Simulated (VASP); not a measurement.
Write the native input for VASP 6.6.1 that does the following.

```yaml
Task: single point
Functional: PBE
Potentials_or_basis: VASP PAW PBE potentials, release 64 (Sr_sv)
Cutoff: 520 eV
k_mesh: 8 × 8 × 8
Occupations: fermi-dirac, width 0.05 eV
Spin: no spin polarisation
Dipole_correction: no
Further_INCAR_settings: ALGO = Normal; EDIFF = 1e-06; NBANDS = 11
```

The structure of Sr lies in POSCAR:

```
Sr
1.0
   -2.4250000000      2.4250000000      2.4250000000
    2.4250000000     -2.4250000000      2.4250000000
    2.4250000000      2.4250000000     -2.4250000000
Sr
1
Direct
    0.0000000000      0.0000000000      0.0000000000
```

This isn't the form of Sr at room conditions, which is fcc.

The input as run:

INCAR

```
SYSTEM = Sr
  ALGO = Normal
  EDIFF = 1E-6
  ENCUT = 520
  GGA = PE
  ISIF = 2
  ISMEAR = -1
  LASPH = .True.
  LCHARG = .False.
  LREAL = .False.
  LWAVE = .False.
  NBANDS = 11
  NELM = 100
  PREC = Accurate
  SIGMA = 0.05
```

KPOINTS

```
k-points
0
Gamma
  8 8 8
  0 0 0
```

Potentials or basis: VASP PAW PBE potentials, release 64 (Sr_sv).

Launch:

```sh
$ cat potpaw_PBE.64/Sr_sv/POTCAR > POTCAR
$ mpirun -np 1 vasp_std > vasp.out
```

It gave:

* Pressure: -0.6 GPa
* Band gap on the k mesh: zero (bands 5 and 6 overlap by 0.42 eV)

Run time: 10 s on 1 thread of Intel(R) Xeon(R) Platinum 8259CL CPU @ 2.50GHz (Skylake/Cascade Lake), on a shared host, peak memory 0.17 GiB.
